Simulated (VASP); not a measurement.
**HfO2: electric field gradients with LDA**

Crystal: HfO2.

```
CELL_PARAMETERS angstrom
0.00000 2.60766 2.60766
2.60766 0.00000 2.60766
2.60766 2.60766 0.00000
ATOMIC_POSITIONS crystal
Hf 0.00000 0.00000 0.00000
O 0.25000 0.25000 0.25000
O 0.75000 0.75000 0.75000
```

| Item | Value |
| --- | --- |
| Program | VASP 6.6.1 |
| Task | electric field gradients |
| Functional | LDA |
| Potentials or basis | VASP PAW LDA potentials, release 64 (Hf_pv, O) |
| Cutoff | 520 eV |
| k mesh | 8 × 8 × 8 |
| Occupations | fermi-dirac, width 0.01 eV |
| Spin | no spin polarisation |
| Dipole correction | no |
| Further INCAR settings | ALGO = Normal; EDIFF = 1e-08; NBANDS = 18 |

```yaml
Pressure: -29.6 GPa
Band_gap_on_the_k_mesh: 3.37 eV
Largest_electric_field_gradient_by_atom: under 0.05 V/Å² on every atom
```

Levels at points of the mesh, in eV from the valence-band top:
```tsv
k point	band 9	band 10	band 11	band 12	band 13	band 14
(0.00, 0.00, 0.00)	-0.57	-0.57	-0.57	3.48	3.48	5.02
(0.50, 0.00, 0.00)	-2.57	-1.74	-1.74	4.12	4.12	6.16
(0.50, 0.50, 0.00)	-1.42	-1.42	0.00	3.37	4.89	5.84
```

Run time: 16 s on 1 thread of Intel(R) Xeon(R) Platinum 8259CL CPU @ 2.50GHz (Skylake/Cascade Lake), with other jobs on the host, peak memory 0.15 GiB.

Caveat: the cell stands under tension; spin-orbit coupling is left out, which moves the levels of the heavy elements. A k mesh can miss the band edges.
